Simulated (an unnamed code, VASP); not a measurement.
**MgSe: VASP beside the unnamed code**

```
CELL_PARAMETERS angstrom
0.00000 3.68029 4.78599
3.68726 0.00000 4.78599
3.68726 3.68029 0.00000
ATOMIC_POSITIONS crystal
Mg 0.00879 0.00879 0.99121
Mg 0.50985 0.50985 0.49015
Se 0.00473 0.00473 0.49527
Se 0.50473 0.50473 0.99527
```

Alike in both runs: functional PBE; k mesh 3 × 3 × 3; occupations gaussian, width 0.15 eV; no spin polarisation.

The unnamed code relaxed the structure, and its values are those at the end. VASP's run is a single point on that final structure, the one shown.

|  | VASP | unnamed code |
| --- | --- | --- |
| version | VASP 6.6.1 | unnamed code |
| potentials or method | VASP PAW PBE potentials, release 64 (Mg, Se), cutoff 600 eV | scalar-relativistic, plane waves, PAW |
| valence electrons in the cell | 16 | 52 |

```csv
,VASP,unnamed code,unnamed code less VASP
gap on the k mesh at the Fermi level (eV),1.37,1.39,+0.022
least direct gap on the mesh (eV),1.37,1.39,+0.022
pressure (GPa),0.3,0.3,+0.05
rms of the force components (eV/Å),0.008,0.008,-0.0003
```

VASP's potentials hold 16 valence electrons a cell and the unnamed code's 52, so a difference there can come from the potentials and not from the codes.

The k mesh is coarse, so the values compare programs but aren't converged.

Cost of the runs:

|  | VASP | unnamed code |
| --- | --- | --- |
| wall time | not given | 22 s |
| run on | 1 core | 1 thread |
| processor | Intel Xeon Platinum 8259CL (Skylake/Cascade Lake) | AMD EPYC 9R45 (Zen 5) |
| launch command | `mpirun -np 1 vasp_std > vasp.out` | `dft run input.yaml --threads 1 --pin off --max-ram 2560MiB --backend cpu --events-out ev --progress --plain --runs-dir out` |

Each time is that of a single run on a shared host, so it is rough. The unnamed code's time covers its whole relaxation, of 16 steps. The unnamed code was a development build. These times show the scale of the cost.
